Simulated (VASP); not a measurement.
Runs of VASP 6.6.1 on AlGaN2. The structure is tetragonal, space group P4/mmm (No. 123). Conventional cell: a = 2.923 Å, b = 2.923 Å, c = 4.137 Å, α = 90.00°, β = 90.00°, γ = 90.00°. Within 2.7 Å of Al (site symmetry 4/mmm) lie 6 N at 2.07 Å. Within 2.7 Å of N (site symmetry 4/mmm) lie 4 Ga at 2.07 Å and 2 Al at 2.07 Å. Within 2.7 Å of N (site symmetry 4/mmm) lie 4 Al at 2.07 Å and 2 Ga at 2.07 Å. Within 2.7 Å of Ga (site symmetry 4/mmm) lie 6 N at 2.07 Å. 

```tsv
level	potentials or basis	k mesh	cutoff (eV)	gap on the mesh (eV)	pressure (GPa)
PBE	VASP PAW PBE potentials, release 64 (Al, N, Ga_d)	8 × 8 × 6	600	(a)	7.5
r2SCAN	VASP PAW PBE potentials, release 64 (Al, N, Ga_d)	4 × 4 × 4	660	1.70	0.4
LDA	VASP PAW LDA potentials, release 64 (Al, N, Ga_d)	4 × 4 × 4	600	(b)	-4.9
LDA	VASP PAW LDA potentials, release 64 (Al, N, Ga_d)	4 × 4 × 2	600	0.96	-4.9
PBE	VASP PAW PBE potentials, release 64 (Al, N, Ga_d)	6 × 6 × 4	600	1.16	7.5
r2SCAN	VASP PAW PBE potentials, release 64 (Al, N, Ga_d)	4 × 4 × 2	660	1.70	0.4
PBE	VASP PAW PBE potentials, release 64 (Al, N, Ga_d)	4 × 4 × 4	600	1.15	7.4
```

Alike in all rows: no spin polarisation; cell as given; smearing gaussian 0.01 eV.

Q: Estimate the missing entries.

A: (a) 1.17; (b) 0.95.

Caveats: some runs use coarse meshes; the cell stands under pressure (at least some runs); the PAW data sets were made with another functional, which shifts forces and pressure a little (at least some runs).

A k mesh can miss the band edges, and the runs leave out spin-orbit coupling on Ga.

Wall times with 4 atoms in the input: LDA single point (2 runs), 14 to 20 s each; PBE single point (3 runs), 25 to 60 s each; r2SCAN single point (2 runs), 83 to 99 s each. They ran on one MPI rank of Intel Xeon 8259CL. Launch command: `mpirun -np 1 vasp_std > vasp.out`. This isn't a like-for-like benchmark. The hosts were shared, so the times are rough.
